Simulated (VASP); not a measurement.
The system is Sn.

```
CELL_PARAMETERS angstrom
-1.72654 1.77555 2.33834
1.72654 -1.77555 2.33834
1.72654 1.77555 -2.33834
ATOMIC_POSITIONS crystal
Sn 0.00000 0.00000 0.00000
```

| Item | Value |
| --- | --- |
| Program | VASP 6.6.1 |
| Task | relaxation of cell and atoms |
| Functional | PBE |
| Dispersion | D4 |
| Potentials or basis | VASP PAW PBE potentials, release 64 (Sn_d) |
| Cutoff | 600 eV |
| k mesh | 11 × 11 × 11 |
| Occupations | fermi-dirac, width 0.05 eV |
| Spin | no spin polarisation |

At the start: pressure -3.1 GPa; volume 28.67 Å³/atom.

Task: Where does the relaxation end?

Result: Over 19 steps the energy falls by 22.4 meV/atom and the volume is 26.79 Å³/atom (-6.6 %); space group Immm (No. 71, to 0.1 Å) before, I4/mmm (No. 139, to 0.1 Å).

The path:
| step | energy change (eV) | largest force (eV/Å) | pressure (GPa) | volume (Å³) |
| --- | --- | --- | --- | --- |
| 1 | 0.0000 | 0.0000 | -3.07 | 28.67 |
| 2 | -0.0208 | 0.0000 | 0.66 | 26.45 |
| 3 | -0.0213 | 0.0000 | 0.22 | 26.71 |
| 4 | -0.0213 | 0.0000 | 0.07 | 26.77 |
| 5 | -0.0221 | 0.0000 | 0.01 | 26.79 |
| 6 | -0.0223 | 0.0000 | -0.04 | 26.82 |
| 7 | -0.0223 | 0.0000 | -0.02 | 26.82 |
| 8 | -0.0223 | 0.0000 | -0.02 | 26.81 |
| 9 | -0.0223 | 0.0000 | -0.02 | 26.82 |
| 10 | -0.0223 | 0.0000 | 0.08 | 26.80 |
| 11 | -0.0224 | 0.0000 | 0.03 | 26.78 |
| 12 | -0.0223 | 0.0000 | 0.12 | 26.74 |
| 13 | -0.0224 | 0.0000 | 0.09 | 26.77 |
| 14 | -0.0224 | 0.0000 | 0.07 | 26.85 |
| 15 | -0.0222 | 0.0000 | -0.06 | 26.94 |
| 16 | -0.0223 | 0.0000 | -0.25 | 26.88 |
| 17 | -0.0224 | 0.0000 | -0.09 | 26.86 |
| 18 | -0.0224 | 0.0000 | -0.06 | 26.85 |
| 19 | -0.0224 | 0.0000 | 0.00 | 26.79 |

Final structure:
```xyz
1
Lattice="-1.7008 1.7008 2.3155 1.7008 -1.7008 2.3155 1.7008 1.7008 -2.3155" Properties=species:S:1:pos:R:3 pbc="T T T"
Sn    0.0000    0.0000    0.0000
```

Run time: the PBE+D4 cell relaxation behind this took 11 min on one MPI rank of Intel Xeon Platinum 8259CL (Skylake/Cascade Lake). Launch command: `mpirun -np 1 vasp_std > vasp.out`. The host was shared with other jobs, which can slow a run.
